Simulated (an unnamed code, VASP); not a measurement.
SrO in VASP and in the unnamed code

```
CELL_PARAMETERS angstrom
0.00000 2.57989 2.57989
2.57989 0.00000 2.57989
2.57989 2.57989 0.00000
ATOMIC_POSITIONS crystal
Sr 0.00000 0.00000 0.00000
O 0.50000 0.50000 0.50000
```

Alike in both runs: task single point; functional HSE06; k mesh 4 × 4 × 4; no spin polarisation.

|  | VASP | unnamed code |
| --- | --- | --- |
| version | VASP 6.6.1 | unnamed code |
| potentials or method | VASP PAW PBE potentials, release 64 (Sr_sv, O) | plane waves |
| plane-wave cutoff (eV) | 520 | 420 |
| occupations | gaussian, width 0.01 eV | fixed |
| valence electrons in the cell | 16 | 16 |

VASP gave:

```
gap on the k mesh at the Fermi level (eV) : 4.74
pressure (GPa)                            : 0.2
```

Which values does the unnamed code return?

gap on the k mesh at the Fermi level (eV): 4.79; pressure (GPa): -0.3.

The unnamed code's warnings: stress exchange threshold loose, stress scf threshold loose.

The k mesh is coarse, so the values compare programs but aren't converged.

Run times:

|  | VASP | unnamed code |
| --- | --- | --- |
| wall time | not given | 3.6 s |
| run on | 1 core | 4 threads |
| processor | Intel Xeon Platinum 8259CL (Skylake/Cascade Lake) | Arm Neoverse N1 |
| launch command | `mpirun -np 1 vasp_std > vasp.out` | `dft run input.yaml --threads 4 --pin off --max-ram 3686MiB --backend cpu --events-out ev --progress --plain --runs-dir out` |

Each time is that of a single run on a shared host, so it is rough. A run may also have computed things that aren't shown. The unnamed code was a development build. These times show the scale of the cost.
